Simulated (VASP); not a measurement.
A run of VASP 6.6.1 is set up as follows.

The input INCAR:

```
SYSTEM = V
  PREC = Accurate
  ENCUT = 500
  EDIFF = 1E-6
  ISMEAR = -1
  SIGMA = 0.1
  LREAL = .False.
  LASPH = .True.
  NELM = 120
  ALGO = Normal
  ISIF = 2
  LWAVE = .False.
  LCHARG = .False.
  GGA = RE
  NBANDS = 12
  GGA_COMPAT = .False.
```

KPOINTS

```
Automatic mesh
0
Gamma
  15 15 15
  0 0 0
```

File POSCAR:

```
V
1.0
   -1.5078977398      1.5078977398      1.5078977398
    1.5078977398     -1.5078977398      1.5078977398
    1.5078977398      1.5078977398     -1.5078977398
V
1
Direct
    0.0000000000      0.0000000000      0.0000000000
```

Potentials or basis: VASP PAW PBE potentials, release 64 (V_sv).

Run with:

```bash
$ cat potpaw_PBE.64/V_sv/POTCAR > POTCAR
$ mpirun -np 1 vasp_std > vasp.out
```

Q: Predict the band gap on the k mesh.

A: Zero (an odd number of electrons rules out a gap without spin polarisation).

Q: Predict the pressure.

A: 0.1 GPa.

Caveat: the PAW data sets were made with another functional, which shifts forces and pressure a little.

Timing: the revPBE single point behind this took 9.9 s on one MPI rank of Intel Xeon 8481C. The host was shared, so the time is rough.
